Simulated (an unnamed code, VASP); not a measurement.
# V in VASP and in the unnamed code

```
V
1.0
     2.71892    0.00000    0.00000
    -1.35946    2.35466    0.00000
     0.00000    0.00000    9.52567
V
4
Direct
  0.00000 0.00000 0.00000
  0.00000 0.00000 0.50000
  0.33333 0.66667 0.25000
  0.66667 0.33333 0.75000
```

Alike in both runs: task single point; functional revPBE; k mesh 15 × 15 × 4; occupations fermi-dirac, width 0.1 eV; no spin polarisation.

|  | VASP | unnamed code |
| --- | --- | --- |
| version | VASP 6.6.1 | unnamed code |
| potentials or method | VASP PAW PBE potentials, release 64 (V_sv) | plane waves (420 eV) with PAW, scalar-relativistic |
| plane-wave cutoff (eV) | 520 | 420 |
| valence electrons in the cell | 52 | 52 |

The unnamed code gave:

```
pressure (GPa)                                                : -11.0
traceless stress, the component that is largest in VASP (GPa) : -0.10
```

Which values does VASP return?

Pressure (GPa): -10.8; traceless stress, the component that is largest in VASP (GPa): -0.09.

VASP's potentials were made for PBE, not for revPBE.

How long it took:

- unnamed code: 6 s of wall time on 2 threads of an Arm Neoverse V1.

Each run was timed once on a shared host, so it is rough. A time includes anything else that the run computed. The unnamed code was a development build.
